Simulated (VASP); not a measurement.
# Ni (Fd-3m) in VASP: a series of runs

Ni is run at these levels: revPBE; tasks: single point, relaxation of cell and atoms.

Everything below comes from runs of VASP 6.6.1. Logs are shortened: lines on timing, memory, paths and dates and some standing lists are left out, and cuts for length are marked.

## 1. The cell of the first run

Symmetry: Fd-3m, No. 227, cubic system. Conventional cell: a = 5.280 Å, b = 5.280 Å, c = 5.280 Å, α = 90.00°, β = 90.00°, γ = 90.00°. Ni (site symmetry -43m) has 4 Ni at 2.29 Å within 3.0 Å.

## 2. Single point, revPBE, collinear spin, ferromagnetic start (volume scaled by 1.08)

Contents of INCAR:

```
PREC = Accurate ; ENCUT = 520
EDIFF = 1E-6 ; ISMEAR = -1
SIGMA = 0.05 ; LREAL = F
LASPH = T ; NELM = 150
ALGO = Normal ; ISIF = 2
LWAVE = F ; LCHARG = F
ISPIN = 2 ; MAGMOM = 0.849 0.849
LORBIT = 11 ; LMAXMIX = 4
GGA = RE ; NBANDS = 21
```

Contents of KPOINTS:

```
regular mesh
0
Gamma
  12 12 12
```

Contents of POSCAR:

```
Ni
1.0
    0.0000000000      2.6397688266      2.6397688266
    2.6397688266      0.0000000000      2.6397688266
    2.6397688266      2.6397688266      0.0000000000
Ni
2
Direct
    0.1250000000      0.1250000000      0.1250000000
    0.8750000000      0.8750000000      0.8750000000
```

Potentials or basis: VASP PAW PBE potentials, release 64 (Ni).

Started as:

```bash
$ cat potpaw_PBE.64/Ni/POTCAR > POTCAR
$ mpirun -np 1 vasp_std > vasp.out
```

OUTCAR:

```text
PREC = Accurate
   ENCUT = 520
   EDIFF = 1E-6
   ISMEAR = -1
   LREAL = F
   LASPH = T
   NELM = 150
   ISIF = 2
   ISPIN = 2
   LORBIT = 11
   GGA = RE

 ion  position               nearest neighbor table
   1  0.125  0.125  0.125-   2 2.29   2 2.29   2 2.29   2 2.29
   2  0.875  0.875  0.875-   1 2.29   1 2.29   1 2.29   1 2.29

  LATTYP: Found a face centered cubic cell.
 ALAT       =     5.2795376532

  Lattice vectors:

 A1 = (   0.0000000000,   2.6397688266,   2.6397688266)
 A2 = (   2.6397688266,   0.0000000000,   2.6397688266)
 A3 = (   2.6397688266,   2.6397688266,   0.0000000000)

Analysis of symmetry for initial positions (statically):
=====================================================================
 Subroutine PRICEL returns:
 Original cell was already a primitive cell.

 Routine SETGRP: Setting up the symmetry group for a
 face centered cubic supercell.

 Subroutine GETGRP returns: Found 48 space group operations
 (whereof 12 operations were pure point group operations)
 out of a pool of 48 trial point group operations.

The static configuration has the point symmetry D_3d.
 The point group associated with its full space group is O_h .

Analysis of symmetry for dynamics (positions and initial velocities):
=====================================================================
 Subroutine PRICEL returns:
 Original cell was already a primitive cell.

 Routine SETGRP: Setting up the symmetry group for a
 face centered cubic supercell.

 Subroutine GETGRP returns: Found 48 space group operations
 (whereof 12 operations were pure point group operations)
 out of a pool of 48 trial point group operations.

The dynamic configuration has the point symmetry D_3d.
 The point group associated with its full space group is O_h .

Analysis of structural, dynamic, and magnetic symmetry:
=====================================================================
 Subroutine PRICEL returns:
 Original cell was already a primitive cell.

 Routine SETGRP: Setting up the symmetry group for a
 face centered cubic supercell.

 Subroutine GETGRP returns: Found 48 space group operations
 (whereof 12 operations were pure point group operations)
 out of a pool of 48 trial point group operations.

The overall configuration has the point symmetry D_3d.
 The point group associated with its full space group is O_h .

 Subroutine INISYM returns: Found 48 space group operations
 (whereof 12 operations are pure point group operations),
 and found     1 'primitive' translations

----------------------------------------------------------------------------------------

                                     Primitive cell

  volume of cell :      36.7898

  direct lattice vectors                    reciprocal lattice vectors
     0.000000000  2.639768827  2.639768827    -0.189410525  0.189410525  0.189410525
     2.639768827  0.000000000  2.639768827     0.189410525 -0.189410525  0.189410525
     2.639768827  2.639768827  0.000000000     0.189410525  0.189410525 -0.189410525

  length of vectors
     3.733196876  3.733196876  3.733196876     0.328068653  0.328068653  0.328068653

  position of ions in fractional coordinates (direct lattice)
     0.125000000  0.125000000  0.125000000
     0.875000000  0.875000000  0.875000000

  ion indices of the primitive-cell ions
   primitive index   ion index
                 1           1
                 2           2

----------------------------------------------------------------------------------------

 KPOINTS: regular mesh

Automatic generation of k-mesh.
 Grid dimensions read from file:
 generate k-points for:   12   12   12

 Generating k-lattice:

  Cartesian coordinates                     Fractional coordinates (reciprocal lattice)
    -0.015784210  0.015784210  0.015784210     0.083333333  0.000000000  0.000000000
     0.015784210 -0.015784210  0.015784210     0.000000000  0.083333333  0.000000000
     0.015784210  0.015784210 -0.015784210     0.000000000  0.000000000  0.083333333

  Length of vectors
     0.027339054  0.027339054  0.027339054

  Shift w.r.t. Gamma in fractional coordinates (k-lattice)
     0.000000000  0.000000000  0.000000000

 Subroutine IBZKPT returns following result:
 ===========================================

 Found     72 irreducible k-points:

 Following reciprocal coordinates:
            Coordinates               Weight
  0.000000  0.000000  0.000000      1.000000
  0.083333  0.000000  0.000000      8.000000
  0.166667  0.000000  0.000000      8.000000
  0.250000  0.000000  0.000000      8.000000
  0.333333  0.000000  0.000000      8.000000
  0.416667  0.000000  0.000000      8.000000
[... 16 lines left out ...]
  0.500000  0.166667  0.000000     24.000000
 -0.416667  0.166667  0.000000     24.000000
 [... further k-points ...]
   k-points           NKPTS =     72   k-points in BZ     NKDIM =     72   number of bands    NBANDS=     21
   number of dos      NEDOS =    301   number of ions     NIONS =      2
   total plane-waves  NPLWV =  21952
   dimension x,y,z NGX =    28 NGY =   28 NGZ =   28
   dimension x,y,z NGXF=    56 NGYF=   56 NGZF=   56
   ions per type =               2
   NGX,Y,Z   is equivalent  to a cutoff of  12.47, 12.47, 12.47 a.u.
   NGXF,Y,Z  is equivalent  to a cutoff of  24.94, 24.94, 24.94 a.u.
 SYSTEM =  unknown system
   PREC   = accura    normal or accurate (medium, high low for compatibility)
   ISTART =      0    job   : 0-new  1-cont  2-samecut
   ICHARG =      2    charge: 1-file 2-atom 10-const
   ISPIN  =      2    spin polarized calculation?
   LNONCOLLINEAR =      F non collinear calculations
   LSORBIT =      F    spin-orbit coupling
   LASPH  =      T    aspherical Exc in radial PAW
   ENCUT  =  520.0 eV  38.22 Ry    6.18 a.u.   6.94  6.94  6.94*2*pi/ulx,y,z
   NELM   =    150;   NELMIN=  2; NELMDL= -5     # of ELM steps
   EDIFF  = 0.1E-05   stopping-criterion for ELM
   LREAL  =      F    real-space projection
   EDIFFG = 0.1E-04   stopping-criterion for IOM
   NSW    =      0    number of steps for IOM
   IBRION =     -1    ionic relax: 0-MD 1-quasi-New 2-CG
   NFREE  =      0    steps in history (QN), initial steepest desc. (CG)
   ISIF   =      2    stress and relaxation
   ISYM   =      2    0-nonsym 1-usesym 2-fastsym
   POTIM  = 0.5000    time-step for ionic-motion
   TEBEG  =    0.0;   TEEND  =   0.0 temperature during run
   PSTRESS=    0.0 pullay stress
   NELECT =      20.0000    total number of electrons
   NUPDOWN=      -1.0000    fix difference up-down
   EMIN   =  10.00;   EMAX   =-10.00  energy-range for DOS
   EFERMI =   0.00;   METHOD = LEGACY
   ISMEAR =    -1;   SIGMA  =   0.05  broadening in eV -4-tet -1-fermi 0-gaus
   EFERMI_NEDOS =   21; number of points for ismear=-14 and -15
   IALGO  =     38    algorithm
   IMIX   =      4    mixing-type and parameters
     AMIX     =   0.40;   BMIX     =  1.00
     AMIX_MAG =   1.60;   BMIX_MAG =  1.00
  volume/ion in A,a.u.               =      18.39       124.13
  Fermi-wavevector in a.u.,A,eV,Ry     =   1.336110  2.524882 24.288990  1.785190
  Thomas-Fermi vector in A             =   2.464762
   LORBIT       =     11    0 simple, 1 ext, 2 COOP (PROOUT), +10 PAW based schemes
   GGA     = RE    functional components
   LHFCALC =     F    Hartree Fock is set to
   AEXX    =    0.0000 exact exchange contribution
   IVDW    =     0    specifies the selected vdW correction
   LEPSILON=     F    determine dielectric tensor
   LRPA    =     F    only Hartree local field effects (RPA)
 spin polarized calculation
  energy-cutoff  :      520.00
  volume of cell :       36.79
 maximum number of plane-waves:      1004
   NGX = 13   NGY = 13   NGZ = 13

 number of electron      19.9999994 magnetization       1.5910850

 Free energy of the ion-electron system (eV)
  ---------------------------------------------------
  ext. energy  EPLUGINS =         0.00000000
  ---------------------------------------------------
  free energy    TOTEN  =        -7.79524490 eV

  energy without entropy =       -7.76023992  energy(sigma->0) =       -7.77774241

 E-fermi :   3.8710     XC(G=0): -10.0406

 val. band max:        3.8708387963   @ k =  -0.4167   0.3333   0.0833
 cond. band min:       3.8768054180   @ k =  -0.1667   0.0833   0.0000
 fundamental gap:      0.0059666218
 Fermi energy:         3.8709880641

 spin component 1

 k-point     1 :       0.0000    0.0000    0.0000
  band No.  band energies     occupation
      1      -2.1489      1.00000
      2       1.0140      1.00000
      3       1.0140      1.00000
      4       1.0140      1.00000
      5       1.0290      1.00000
      6       1.0290      1.00000
[... 13 lines left out ...]
     20      20.0475      0.00000
     21      20.0475      0.00000
[... 529 lines left out ...]
 k-point    24 :      -0.4167    0.1667    0.0000
  band No.  band energies     occupation
      1       0.5333      1.00000
      2       0.8029      1.00000
      3       0.9109      1.00000
      4       1.0639      1.00000
      5       1.2699      1.00000
      6       1.4210      1.00000
[... 13 lines left out ...]
     20      22.0441      0.00000
     21      22.8223      0.00000

 [... further k-points ...]

 spin component 2

 k-point     1 :       0.0000    0.0000    0.0000
  band No.  band energies     occupation
      1      -2.1854      1.00000
      2       1.7621      1.00000
      3       1.7621      1.00000
      4       1.7934      1.00000
      5       1.7934      1.00000
      6       1.7934      1.00000
[... 13 lines left out ...]
     20      19.9786      0.00000
     21      19.9786      0.00000
[... 529 lines left out ...]
 k-point    24 :      -0.4167    0.1667    0.0000
  band No.  band energies     occupation
      1       0.8105      1.00000
      2       1.5191      1.00000
      3       1.6974      1.00000
      4       1.7975      1.00000
      5       2.0017      1.00000
      6       2.1838      1.00000
[... 13 lines left out ...]
     20      22.0483      0.00000
     21      22.8442      0.00000

 [... further k-points ...]

------------------------ aborting loop because EDIFF is reached ----------------------------------------

  FORCE on cell =-STRESS in cart. coord.  units (eV):
  Direction    XX          YY          ZZ          XY          YZ          ZX
  --------------------------------------------------------------------------------------
  -------------------------------------------------------------------------------------
  Total       -1.1676577     -1.1676577     -1.1676577      0.0000000      0.0000000      0.0000000
  in kB      -50.8508766    -50.8508766    -50.8508766      0.0000000      0.0000000      0.0000000
  external PRESSURE =     -50.8508766 kB  Pullay stress =       0.0000000 kB

 VOLUME and BASIS-vectors are now :
 -----------------------------------------------------------------------------
  energy-cutoff  :      520.00
  volume of cell :       36.79
      direct lattice vectors                 reciprocal lattice vectors
     0.000000000  2.639768827  2.639768827    -0.189410525  0.189410525  0.189410525
     2.639768827  0.000000000  2.639768827     0.189410525 -0.189410525  0.189410525
     2.639768827  2.639768827  0.000000000     0.189410525  0.189410525 -0.189410525

 POSITION                                       TOTAL-FORCE (eV/Angst)
 -----------------------------------------------------------------------------------
      0.65994      0.65994      0.65994        -0.000000     -0.000000     -0.000000
      4.61960      4.61960      4.61960         0.000000      0.000000      0.000000
 -----------------------------------------------------------------------------------
    total drift:                                0.000000      0.000000      0.000000

  FREE ENERGIE OF THE ION-ELECTRON SYSTEM (eV)
  ---------------------------------------------------
  free  energy   TOTEN  =        -7.7952448955 eV

  energy  without entropy=       -7.7602399243  energy(sigma->0) =       -7.77774241

 total charge

# of ion       s       p       d       tot
------------------------------------------
    1        0.507   0.285   8.303   9.095
    2        0.507   0.285   8.303   9.095
--------------------------------------------------
tot          1.013   0.570  16.606  18.190

 magnetization (x)

# of ion       s       p       d       tot
------------------------------------------
    1       -0.014  -0.019   0.848   0.814
    2       -0.014  -0.019   0.848   0.814
--------------------------------------------------
tot         -0.029  -0.039   1.696   1.628
```

It took 70 s on 1 thread of AMD EPYC 9R45 (Zen 5), shared host; peak memory 0.19 GiB.

Results:

* Free energy: -7.7952 eV
* Pressure: -5.1 GPa
* Net moment: 1.59 μB per cell
* Site moments: Ni +0.81 μB
* Valence electrons inside the program's atomic spheres: Ni 9.10

Levels at points of the mesh, in eV from the Fermi level:
Spin up:
```
           k point  band 7  band 8  band 9  band 10  band 11  band 12  band 13  band 14  band 15  band 16
(0.00, 0.00, 0.00)   -1.62   -1.62   -1.62    -0.82    -0.82    10.72    10.72    10.72    11.41    11.41
(0.50, 0.00, 0.00)   -1.34   -1.34   -1.19    -0.96    -0.96     0.14     7.85     7.85    11.71    11.83
(0.50, 0.50, 0.00)   -1.79   -1.79   -0.86    -0.86     0.77     0.77     4.25     4.25     8.58     8.58
```
Spin down:
```tsv
k point	band 7	band 8	band 9	band 10	band 11	band 12
(0.00, 0.00, 0.00)	-0.75	-0.75	-0.75	0.08	0.08	10.84
(0.50, 0.00, 0.00)	-1.25	-0.50	-0.50	-0.01	-0.01	0.90
(0.50, 0.50, 0.00)	-0.96	-0.96	0.12	0.12	1.26	1.26
```

Caveat: the cell differs from its parent crystal (volume scaled by 1.08); the PAW data sets were made with another functional, which shifts forces and pressure a little.

## 3. Single point, revPBE, collinear spin, ferromagnetic start (volume scaled by 1.12)

Contents of INCAR:

```
  PREC = Accurate
  ENCUT = 520
  EDIFF = 1E-6
  ISMEAR = -1
  SIGMA = 0.05
  LREAL = F
  LASPH = T
  NELM = 150
  ALGO = Normal
  ISIF = 2
  LWAVE = F
  LCHARG = T
  ISPIN = 2
  MAGMOM = 0.849 0.849
  LORBIT = 11
  LMAXMIX = 4
  GGA = RE
  LELF = T
  LVHAR = T
  NBANDS = 21
```

KPOINTS is that of step 2.

Contents of POSCAR:

```
Ni
1.0
    0.0000000000      2.6719643024      2.6719643024
    2.6719643024      0.0000000000      2.6719643024
    2.6719643024      2.6719643024      0.0000000000
Ni
2
Direct
    0.1250000000      0.1250000000      0.1250000000
    0.8750000000      0.8750000000      0.8750000000
```

Potentials or basis: VASP PAW PBE potentials, release 64 (Ni).

Started as:

```bash
$ cat potpaw_PBE.64/Ni/POTCAR > POTCAR
$ mpirun -np 1 vasp_std > vasp.out
```

It took 70 s on 1 thread of AMD EPYC 9R45 (Zen 5), shared host; peak memory 0.19 GiB.

Results (log left out):

```yaml
Free_energy: -7.7441 eV
Pressure: -6.9 GPa
Net_moment: 1.60 μB per cell
Site_moments: Ni +0.82 μB
Valence_electrons_inside_the_program's_atomic_spheres: Ni 9.06
```

Levels at points of the mesh, in eV from the Fermi level:
Spin up:
```tsv
k point	band 7	band 8	band 9	band 10	band 11	band 12	band 13	band 14	band 15	band 16
(0.00, 0.00, 0.00)	-1.59	-1.59	-1.59	-0.83	-0.83	10.42	10.42	10.42	11.16	11.16
(0.50, 0.00, 0.00)	-1.32	-1.32	-1.11	-0.97	-0.97	0.09	7.65	7.65	11.55	11.60
(0.50, 0.50, 0.00)	-1.74	-1.74	-0.87	-0.87	0.73	0.73	4.18	4.18	8.38	8.38
```
Spin down:
```
           k point  band 6  band 7  band 8  band 9  band 10  band 11  band 12  band 13
(0.00, 0.00, 0.00)   -1.98   -0.70   -0.70   -0.70     0.07     0.07    10.53    10.53
(0.50, 0.00, 0.00)   -1.90   -1.17   -0.48   -0.48     0.00     0.00     0.85     7.71
(0.50, 0.50, 0.00)   -1.79   -0.92   -0.92    0.12     0.12     1.22     1.22     4.14
```

Caveat: the cell differs from its parent crystal (volume scaled by 1.12); the PAW data sets were made with another functional, which shifts forces and pressure a little.

## 4. Single point, revPBE

This run uses another cell than the first one, of 17.00 Å³/atom, 0.924 times its volume.

Contents of INCAR:

```
  ALGO = Normal
  EDIFF = 1E-6
  ENCUT = 520
  GGA = RE
  ISIF = 2
  ISMEAR = -1
  LASPH = True
  LCHARG = True
  LELF = True
  LREAL = False
  LVHAR = True
  LWAVE = False
  NBANDS = 17
  NELM = 100
  PREC = Accurate
  SIGMA = 0.1
```

Contents of KPOINTS:

```
k-points
0
Gamma
  11 11 11
```

Contents of POSCAR:

```
Ni
1.0
    0.0000000000      2.5713074402      2.5713074402
    2.5713074402      0.0000000000      2.5713074402
    2.5713074402      2.5713074402      0.0000000000
Ni
2
Direct
    0.1250000000      0.1250000000      0.1250000000
    0.8750000000      0.8750000000      0.8750000000
```

Started as:

```bash
$ cat potpaw_PBE.64/Ni/POTCAR > POTCAR
$ mpirun -np 1 vasp_std > vasp.out
```

It took 22 s on 1 thread of Intel Xeon 6975P-C, shared host; peak memory 0.17 GiB.

It converged, with:

* Free energy: -7.7523 eV
* Pressure: 0.1 GPa
* Band gap on the k mesh: zero (band 10 reaches 4.46 eV, above the bottom of band 11 at 4.18 eV)

Levels at points of the mesh, in eV from the Fermi level:
| k point | band 6 | band 7 | band 8 | band 9 | band 10 | band 11 | band 12 | band 13 | band 14 | band 15 |
| --- | --- | --- | --- | --- | --- | --- | --- | --- | --- | --- |
| (0.00, 0.00, 0.00) | -2.43 | -1.02 | -1.02 | -1.02 | -0.09 | -0.09 | 11.66 | 11.66 | 11.66 | 12.27 |

Caveat: the PAW data sets were made with another functional, which shifts forces and pressure a little; the run has no spin polarisation. Spin polarisation is off, so any magnetic state and its effect on volume and gap are missing.

(Continued in part 2 of 2.)
